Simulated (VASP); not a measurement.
Here is a VASP 6.6.1 calculation.

File INCAR:

```
  PREC = Accurate
  ENCUT = 600
  EDIFF = 1E-6
  ISMEAR = 0
  SIGMA = 0.02
  LREAL = False
  LASPH = True
  NELM = 120
  ALGO = Normal
  ISIF = 2
  LWAVE = False
  LCHARG = True
  GGA = PS
  LELF = True
  LVHAR = True
  NBANDS = 19
  GGA_COMPAT = False
```

Contents of KPOINTS:

```
Automatic mesh
0
Gamma
  6 6 6
```

Contents of POSCAR:

```
ZrO2
1.0
    0.0000000000      2.4082500000      2.8088642659
    2.4082500000      0.0000000000      2.8088642659
    2.4082500000      2.4082500000      0.0000000000
Zr O
1 2
Direct
    0.0000000000      0.0000000000      0.0000000000
    0.2500000000      0.2500000000      0.2500000000
    0.7500000000      0.7500000000      0.7500000000
```

Potentials or basis: VASP PAW PBE potentials, release 64 (Zr_sv, O).

Launch:

```bash
$ cat potpaw_PBE.64/Zr_sv/POTCAR potpaw_PBE.64/O/POTCAR > POTCAR
$ mpirun -np 1 vasp_std > vasp.out
```

(1) Predict the band gap on the k mesh.

(2) What does it give for the pressure?

Results:

(1) 1.26 eV (least direct gap 1.80 eV).

(2) 0.2 GPa.

Caveat: the stress differs along the axes, from -47 to 24 GPa; the PAW data sets were made with another functional, which shifts forces and pressure a little.

Timing: the PBEsol single point behind this (3 atoms in its input) took 25 s (wall time) on one MPI rank of Intel Xeon Platinum 8259CL (Skylake/Cascade Lake). The host was shared with other jobs.
